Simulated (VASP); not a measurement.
A run of VASP 6.6.1 is set up as follows.

The input INCAR:

```
SYSTEM = Ge
ALGO = Normal ; EDIFF = 1E-7
EDIFFG = -0.01 ; ENCUT = 600
GGA = PE ; IBRION = 2
ISIF = 3 ; ISMEAR = -1
LASPH = .True. ; LCHARG = .False.
LREAL = .False. ; LWAVE = .False.
NELM = 60 ; NSW = 60
PREC = Accurate ; SIGMA = 0.05
```

KPOINTS

```
k-points
0
Gamma
  11 11 11
  0 0 0
```

File POSCAR:

```
Ge
1.0
   -2.5744897190      2.5744897190      1.3974126432
    2.5744897190     -2.5744897190      1.3974126432
    2.5744897190      2.5744897190     -1.3974126432
Ge
2
Direct
    0.5000000000      0.5000000000      0.0000000000
    0.2500000000      0.7500000000      0.5000000000
```

Potentials or basis: VASP PAW PBE potentials, release 64 (Ge_d).

Launch:

```bash
$ cat potpaw_PBE.64/Ge_d/POTCAR > POTCAR
$ mpirun -np 1 vasp_std > vasp.out
```

Predict the band gap on the k mesh.

zero (bands 14 and 15 overlap by 4.38 eV).

What does it give for the relaxed volume?

19.33 Å³/atom.

Step by step:
| step | energy change (eV) | largest force (eV/Å) | pressure (GPa) | volume (Å³) |
| --- | --- | --- | --- | --- |
| 1 | 0.0000 | 0.0000 | 3.26 | 37.05 |
| 2 | -0.0152 | 0.0000 | -0.73 | 39.11 |
| 3 | -0.0161 | 0.0000 | -0.07 | 38.69 |
| 4 | -0.0161 | 0.0000 | 0.06 | 38.65 |
| 5 | -0.0162 | 0.0000 | 0.09 | 38.65 |
| 6 | -0.0162 | 0.0000 | 0.09 | 38.66 |
| 7 | -0.0162 | 0.0000 | 0.07 | 38.66 |

Cost: the PBE cell relaxation behind this (2 atoms in its input) needed 2 min of wall time on one MPI rank of Intel Xeon 6975P-C (Granite Rapids). The host was shared with other jobs, which can slow a run.
